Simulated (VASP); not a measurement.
Set up this calculation in VASP 6.6.1, as the native input.

```yaml
Task: single point
Functional: LDA
Potentials_or_basis: VASP PAW LDA potentials, release 64 (In_d, O)
Cutoff: 520 eV
k_mesh: 12 × 12 × 2
Occupations: gaussian, width 0.03 eV
Spin: no spin polarisation
Dipole_correction: no
Further_INCAR_settings: ALGO = Normal; EDIFF = 1e-06; NBANDS = 27
```

The structure of InO lies in POSCAR:

```
InO
1.0
    3.6262944914      0.0000000000      0.0000000000
   -1.8131472457      3.1404631511      0.0000000000
    0.0000000000      0.0000000000     15.4801725000
In O
2 2
Direct
    0.6666666667      0.3333333333      0.5900210000
    0.6666666667      0.3333333333      0.4099790000
    0.0000000000      0.0000000000      0.6398670000
    0.0000000000      0.0000000000      0.3601330000
```

This cell differs from its parent crystal: strain +0.050 along x and y, -0.025 along z.

These files were run (other wordings do the same):

INCAR

```
SYSTEM = InO
ALGO = Normal
EDIFF = 1E-6
ENCUT = 520
GGA = CA
ISIF = 2
ISMEAR = 0
LASPH = .True.
LCHARG = .False.
LREAL = .False.
LWAVE = .False.
NBANDS = 27
NELM = 60
PREC = Accurate
SIGMA = 0.03
```

KPOINTS

```
k-points
0
Gamma
  12 12 2
  0 0 0
```

Potentials or basis: VASP PAW LDA potentials, release 64 (In_d, O).

The run is started by

```sh
$ cat potpaw_LDA.64/In_d/POTCAR potpaw_LDA.64/O/POTCAR > POTCAR
$ mpirun -np 1 vasp_std > vasp.out
```

Results of the run:

```json
{
  "Largest force": "0.983 eV/Å",
  "Band gap on the k mesh": "0.21 eV (least direct gap 0.68 eV)"
}
```

Caveat: the cell differs from its parent crystal (strain +0.050 along x and y, -0.025 along z); there is no dipole correction, which matters where the two faces differ; spin-orbit coupling is left out, which moves the levels of the heavy elements.

Wall time 2.4 min on 1 thread of Intel(R) Xeon(R) 6975P-C (Granite Rapids), with other jobs on the host, peak memory 0.32 GiB.
